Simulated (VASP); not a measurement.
# NiGe2O5 (P4mm) in VASP: single point with PBE

Aim: the single point of NiGe2O5 with PBE.

Everything below comes from runs of VASP 6.6.1. Logs are shortened: lines on timing, memory, paths and dates and some standing lists are left out, and cuts for length are marked.

## Step 1: The cell of the first run

Symmetry: P4mm, No. 99, tetragonal system. The conventional cell has a = 4.510 Å, b = 4.510 Å, c = 5.454 Å, α = 90.00°, β = 90.00°, γ = 90.00°. Within 3.3 Å of Ni (site symmetry 4mm) lie 4 Ge at 2.37 Å and 4 O at 3.21 Å. Within 2.8 Å of Ge (site symmetry 2mm) lie 4 O at 2.09 to 2.29 Å and 2 Ni at 2.37 Å. O (site symmetry m) has 1 O at 1.35 Å within 1.8 Å. Within 3.0 Å of O (site symmetry 4mm) lie 4 Ge at 2.29 Å and 4 O at 2.86 Å.

The cell was generated, and may not be a known phase.

## Step 2: Single point, PBE, collinear spin, ferromagnetic start

Input file INCAR:

```
PREC = Accurate
ENCUT = 520
EDIFF = 1E-6
ISMEAR = 0
SIGMA = 0.15
LREAL = F
LASPH = T
NELM = 150
ALGO = Normal
ISIF = 2
LWAVE = F
LCHARG = F
ISPIN = 2
MAGMOM = 2 0 0 0 0 0 0 0
LORBIT = 11
LMAXMIX = 4
GGA = PE
NBANDS = 48
```

Input file KPOINTS:

```
Automatic mesh
0
Gamma
  3 3 3
```

Input file POSCAR:

```
NiGe2O5
1.0
    4.5102415836      0.0000000000      0.0000000000
    0.0000000000      4.5102415836      0.0000000000
    0.0000000000      0.0000000000      5.4543430067
Ni Ge O
1 2 5
Direct
    0.5000000000      0.5000000000      0.9980146352
    0.5000000000      0.0000000000      0.1318723747
    0.0000000000      0.5000000000      0.1318723747
    0.3499392767      0.0000000000      0.4943913026
    0.6500607233      0.0000000000      0.4943913026
    0.0000000000      0.3499392767      0.4943913026
    0.0000000000      0.6500607233      0.4943913026
    0.0000000000      0.0000000000      1.0567778152
```

Potentials or basis: VASP PAW PBE potentials, release 64 (Ni, Ge_d, O).

On the command line:

```
$ cat potpaw_PBE.64/Ni/POTCAR potpaw_PBE.64/Ge_d/POTCAR potpaw_PBE.64/O/POTCAR > POTCAR
$ mpirun -np 1 vasp_std > vasp.out
```

OUTCAR:

```text
PREC = Accurate
   ENCUT = 520
   EDIFF = 1E-6
   ISMEAR = 0
   LREAL = F
   LASPH = T
   NELM = 150
   ISIF = 2
   ISPIN = 2
   LORBIT = 11
   GGA = PE

 ion  position               nearest neighbor table
   1  0.500  0.500  0.998-   2 2.37   3 2.37   2 2.37   3 2.37
   2  0.500  0.000  0.132-   4 2.09   5 2.09   8 2.29   8 2.29   1 2.37   1 2.37
   3  0.000  0.500  0.132-   6 2.09   7 2.09   8 2.29   8 2.29   1 2.37   1 2.37
   4  0.350  0.000  0.494-   5 1.35   2 2.09
   5  0.650  0.000  0.494-   4 1.35   2 2.09
   6  0.000  0.350  0.494-   7 1.35   3 2.09
   7  0.000  0.650  0.494-   6 1.35   3 2.09
   8  0.000  0.000  0.057-   2 2.29   3 2.29   3 2.29   2 2.29

  LATTYP: Found a simple tetragonal cell.
 ALAT       =     4.5102415836
 C/A-ratio  =     1.2093239144

  Lattice vectors:

 A1 = (   4.5102415836,   0.0000000000,   0.0000000000)
 A2 = (   0.0000000000,   4.5102415836,   0.0000000000)
 A3 = (   0.0000000000,   0.0000000000,   5.4543430067)

Analysis of symmetry for initial positions (statically):
=====================================================================
 Subroutine PRICEL returns:
 Original cell was already a primitive cell.

 Routine SETGRP: Setting up the symmetry group for a
 simple tetragonal supercell.

 Subroutine GETGRP returns: Found  8 space group operations
 (whereof  8 operations were pure point group operations)
 out of a pool of 16 trial point group operations.

The static configuration has the point symmetry C_4v.

Analysis of symmetry for dynamics (positions and initial velocities):
=====================================================================
 Subroutine PRICEL returns:
 Original cell was already a primitive cell.

 Routine SETGRP: Setting up the symmetry group for a
 simple tetragonal supercell.

 Subroutine GETGRP returns: Found  8 space group operations
 (whereof  8 operations were pure point group operations)
 out of a pool of 16 trial point group operations.

The dynamic configuration has the point symmetry C_4v.

Analysis of structural, dynamic, and magnetic symmetry:
=====================================================================
 Subroutine PRICEL returns:
 Original cell was already a primitive cell.

 Routine SETGRP: Setting up the symmetry group for a
 simple tetragonal supercell.

 Subroutine GETGRP returns: Found  8 space group operations
 (whereof  8 operations were pure point group operations)
 out of a pool of 16 trial point group operations.

The overall configuration has the point symmetry C_4v.

 Subroutine INISYM returns: Found  8 space group operations
 (whereof  8 operations are pure point group operations),
 and found     1 'primitive' translations

----------------------------------------------------------------------------------------

                                     Primitive cell

  volume of cell :     110.9538

  direct lattice vectors                    reciprocal lattice vectors
     4.510241584  0.000000000  0.000000000     0.221717613  0.000000000  0.000000000
     0.000000000  4.510241584  0.000000000     0.000000000  0.221717613  0.000000000
     0.000000000  0.000000000  5.454343007     0.000000000  0.000000000  0.183340138

  length of vectors
     4.510241584  4.510241584  5.454343007     0.221717613  0.221717613  0.183340138

  position of ions in fractional coordinates (direct lattice)
     0.500000000  0.500000000  0.998014635
     0.500000000  0.000000000  0.131872375
     0.000000000  0.500000000  0.131872375
     0.349939277  0.000000000  0.494391303
     0.650060723  0.000000000  0.494391303
     0.000000000  0.349939277  0.494391303
     0.000000000  0.650060723  0.494391303
     0.000000000  0.000000000  0.056777815

  ion indices of the primitive-cell ions
   primitive index   ion index
                 1           1
                 2           2
                 3           3
                 4           4
                 5           5
                 6           6
                 7           7
                 8           8
[... 36 lines left out ...]
   number of dos      NEDOS =    301   number of ions     NIONS =      8
   total plane-waves  NPLWV =  54432
   dimension x,y,z NGX =    36 NGY =   36 NGZ =   42
   dimension x,y,z NGXF=    72 NGYF=   72 NGZF=   84
   ions per type =               1   2   5
   NGX,Y,Z   is equivalent  to a cutoff of  13.27, 13.27, 12.80 a.u.
   NGXF,Y,Z  is equivalent  to a cutoff of  26.54, 26.54, 25.60 a.u.
 SYSTEM =  unknown system
   PREC   = accura    normal or accurate (medium, high low for compatibility)
   ISTART =      0    job   : 0-new  1-cont  2-samecut
   ICHARG =      2    charge: 1-file 2-atom 10-const
   ISPIN  =      2    spin polarized calculation?
   LNONCOLLINEAR =      F non collinear calculations
   LSORBIT =      F    spin-orbit coupling
   LASPH  =      T    aspherical Exc in radial PAW
   ENCUT  =  520.0 eV  38.22 Ry    6.18 a.u.   8.39  8.39 10.14*2*pi/ulx,y,z
   NELM   =    150;   NELMIN=  2; NELMDL= -5     # of ELM steps
   EDIFF  = 0.1E-05   stopping-criterion for ELM
   LREAL  =      F    real-space projection
   EDIFFG = 0.1E-04   stopping-criterion for IOM
   NSW    =      0    number of steps for IOM
   IBRION =     -1    ionic relax: 0-MD 1-quasi-New 2-CG
   NFREE  =      0    steps in history (QN), initial steepest desc. (CG)
   ISIF   =      2    stress and relaxation
   ISYM   =      2    0-nonsym 1-usesym 2-fastsym
   POTIM  = 0.5000    time-step for ionic-motion
   TEBEG  =    0.0;   TEEND  =   0.0 temperature during run
   PSTRESS=    0.0 pullay stress
   NELECT =      68.0000    total number of electrons
   NUPDOWN=      -1.0000    fix difference up-down
   EMIN   =  10.00;   EMAX   =-10.00  energy-range for DOS
   EFERMI =   0.00;   METHOD = LEGACY
   ISMEAR =     0;   SIGMA  =   0.15  broadening in eV -4-tet -1-fermi 0-gaus
   EFERMI_NEDOS =   21; number of points for ismear=-14 and -15
   IALGO  =     38    algorithm
   IMIX   =      4    mixing-type and parameters
     AMIX     =   0.40;   BMIX     =  1.00
     AMIX_MAG =   1.60;   BMIX_MAG =  1.00
  volume/ion in A,a.u.               =      13.87        93.59
  Fermi-wavevector in a.u.,A,eV,Ry     =   1.390584  2.627822 26.309897  1.933723
  Thomas-Fermi vector in A             =   2.514505
   LORBIT       =     11    0 simple, 1 ext, 2 COOP (PROOUT), +10 PAW based schemes
   GGA     = PE    functional components
   LHFCALC =     F    Hartree Fock is set to
   AEXX    =    0.0000 exact exchange contribution
   IVDW    =     0    specifies the selected vdW correction
   LEPSILON=     F    determine dielectric tensor
   LRPA    =     F    only Hartree local field effects (RPA)
 spin polarized calculation
 Gauss-broadening in eV      SIGMA  =   0.15
  energy-cutoff  :      520.00
  volume of cell :      110.95
 maximum number of plane-waves:      3001
 NGX is ok and might be reduce to    36

 number of electron      67.9999982 magnetization       0.2020867

 number of electron      67.9999983 magnetization      -0.0011217

 Free energy of the ion-electron system (eV)
  ---------------------------------------------------
  ext. energy  EPLUGINS =         0.00000000
  ---------------------------------------------------
  free energy    TOTEN  =       -37.90251238 eV

  energy without entropy =      -37.87088676  energy(sigma->0) =      -37.88669957

 E-fermi :   2.7997     XC(G=0):  -9.9665

 val. band max:        2.5012450743   @ k =   0.3333   0.3333   0.0000
 cond. band min:       2.8198526929   @ k =   0.0000   0.0000   0.0000
 fundamental gap:      0.3186076186
 Fermi energy:         2.7996816183

 spin component 1

 k-point     1 :       0.0000    0.0000    0.0000
  band No.  band energies     occupation
      1     -22.0700      1.00000
      2     -21.9187      1.00000
      3     -21.6793      1.00000
      4     -21.6793      1.00000
      5     -21.6469      1.00000
      6     -21.6469      1.00000
[... 283 lines left out ...]
     45      11.7935      0.00000
     46      13.3902      0.00000
 Fermi energy:         2.7996816183

 spin component 2

 k-point     1 :       0.0000    0.0000    0.0000
  band No.  band energies     occupation
      1     -22.0700      1.00000
      2     -21.9187      1.00000
      3     -21.6793      1.00000
      4     -21.6793      1.00000
      5     -21.6469      1.00000
      6     -21.6469      1.00000
[... 283 lines left out ...]
     45      11.7935      0.00000
     46      13.3902      0.00000
 [bands above 46 left out]

------------------------ aborting loop because EDIFF is reached ----------------------------------------

  FORCE on cell =-STRESS in cart. coord.  units (eV):
  Direction    XX          YY          ZZ          XY          YZ          ZX
  --------------------------------------------------------------------------------------
  -------------------------------------------------------------------------------------
  Total        0.5620605      0.5620605      0.7382705      0.0000000     -0.0000000      0.0000000
  in kB        8.1161782      8.1161782     10.6606585      0.0000000     -0.0000000      0.0000000
  external PRESSURE =       8.9643383 kB  Pullay stress =       0.0000000 kB

 VOLUME and BASIS-vectors are now :
 -----------------------------------------------------------------------------
  energy-cutoff  :      520.00
  volume of cell :      110.95
      direct lattice vectors                 reciprocal lattice vectors
     4.510241584  0.000000000  0.000000000     0.221717613  0.000000000  0.000000000
     0.000000000  4.510241584  0.000000000     0.000000000  0.221717613  0.000000000
     0.000000000  0.000000000  5.454343007     0.000000000  0.000000000  0.183340138

 POSITION                                       TOTAL-FORCE (eV/Angst)
 -----------------------------------------------------------------------------------
      2.25512      2.25512      5.44351         0.000000      0.000000     -0.042067
      2.25512      0.00000      0.71928         0.000000      0.000000     -0.066734
      0.00000      2.25512      0.71928         0.000000      0.000000     -0.066734
      1.57831      0.00000      2.69658        -0.451844      0.000000      0.043813
      2.93193      0.00000      2.69658         0.451844      0.000000      0.043813
      0.00000      1.57831      2.69658         0.000000     -0.451844      0.043813
      0.00000      2.93193      2.69658         0.000000      0.451844      0.043813
      0.00000      0.00000      0.30969         0.000000      0.000000      0.000284
 -----------------------------------------------------------------------------------
    total drift:                                0.000000      0.000000     -0.002053

  FREE ENERGIE OF THE ION-ELECTRON SYSTEM (eV)
  ---------------------------------------------------
  free  energy   TOTEN  =       -37.9025123765 eV

  energy  without entropy=      -37.8708867611  energy(sigma->0) =      -37.88669957

 total charge

# of ion       s       p       d       tot
------------------------------------------
    1        0.486   0.289   8.490   9.264
    2        1.191   0.857  10.109  12.156
    3        1.191   0.857  10.109  12.156
    4        1.622   3.246   0.000   4.868
    5        1.622   3.246   0.000   4.868
    6        1.622   3.246   0.000   4.868
    7        1.622   3.246   0.000   4.868
    8        1.597   3.269   0.000   4.866
--------------------------------------------------
tot         10.953  18.255  28.707  57.915

 magnetization (x)

# of ion       s       p       d       tot
------------------------------------------
    1        0.000   0.000  -0.001  -0.001
    2       -0.000   0.000  -0.000  -0.000
    3       -0.000   0.000  -0.000  -0.000
    4       -0.000  -0.000   0.000  -0.000
    5       -0.000  -0.000   0.000  -0.000
    6       -0.000  -0.000   0.000  -0.000
    7       -0.000  -0.000   0.000  -0.000
    8       -0.000  -0.000   0.000  -0.000
--------------------------------------------------
tot         -0.000  -0.000  -0.001  -0.001
```

Run time: 2.9 min. Hardware: 1 thread of Intel Xeon Platinum 8259CL at 2.50GHz (Skylake/Cascade Lake), shared host; peak memory 0.27 GiB.

What came out:

```
Free energy                                           : -37.9025 eV
Pressure                                              : 0.9 GPa
Largest force                                         : 0.454 eV/Å
Band gap on the k mesh                                : zero (filled and empty bands overlap)
Net moment                                            : 0.00 μB per cell
Valence electrons inside the program's atomic spheres : Ni 9.26; Ge 12.16; O 4.87
```

Forces in eV/Å, atoms in the order of the input:
```
Ni   0.000  0.000 -0.042
Ge   0.000  0.000 -0.067
Ge   0.000  0.000 -0.067
O   -0.452  0.000  0.044
O    0.452  0.000  0.044
O    0.000 -0.452  0.044
O    0.000  0.452  0.044
O    0.000  0.000  0.000
```

Caveat: the k points lie up to 0.46 Å⁻¹ apart; the moments typed at the start vanished in this run; semilocal functionals often make such compounds metallic where correlation or magnetic order opens a gap, which also shifts bond lengths. With open d or f shells a metallic result of PBE can be an artefact of self-interaction; +U or a hybrid may open a gap.

The gap in the log of VASP goes by the Fermi energy; the results here count the filled bands.